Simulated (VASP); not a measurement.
Here is a VASP 6.6.1 calculation.

INCAR

```
  PREC = Accurate
  ENCUT = 600
  EDIFF = 1E-6
  ISMEAR = 0
  SIGMA = 0.1
  LREAL = F
  LASPH = T
  NELM = 120
  ALGO = Normal
  ISIF = 2
  LWAVE = F
  LCHARG = F
  GGA = PE
  NBANDS = 26
  GGA_COMPAT = F
```

File KPOINTS:

```
Automatic mesh
0
Gamma
  6 6 2
```

Contents of POSCAR:

```
Be2CdSe3
1.0
    3.8751771931      0.0000000000      0.0000000000
   -1.9375885966      3.3560018934      0.0000000000
    0.0000000000      0.0000000000      9.7361753050
Be Cd Se
2 1 3
Direct
    0.3333333333      0.6666666667      0.3513037562
    0.6666666667      0.3333333333      0.6507560911
    0.0000000000      0.0000000000      0.0109853563
    0.6666666667      0.3333333333      0.8769536469
    0.0000000000      0.0000000000      0.2804410111
    0.3333333333      0.6666666667      0.5795601384
```

Potentials or basis: VASP PAW PBE potentials, release 64 (Be, Cd, Se).

Launch:

```sh
$ cat potpaw_PBE.64/Be/POTCAR potpaw_PBE.64/Cd/POTCAR potpaw_PBE.64/Se/POTCAR > POTCAR
$ mpirun -np 1 vasp_std > vasp.out
```

(1) Estimate the band gap on the k mesh.

(2) Predict the largest force.

(3) Predict the pressure.

## Answers

(1) 1.48 eV.

(2) 0.051 eV/Å.

(3) 0.1 GPa.

The PBE single point behind this (6 atoms in its input) needed 48 s of wall time on one MPI rank of Intel Xeon (Emerald Rapids). The host was shared with other jobs, which can slow a run.
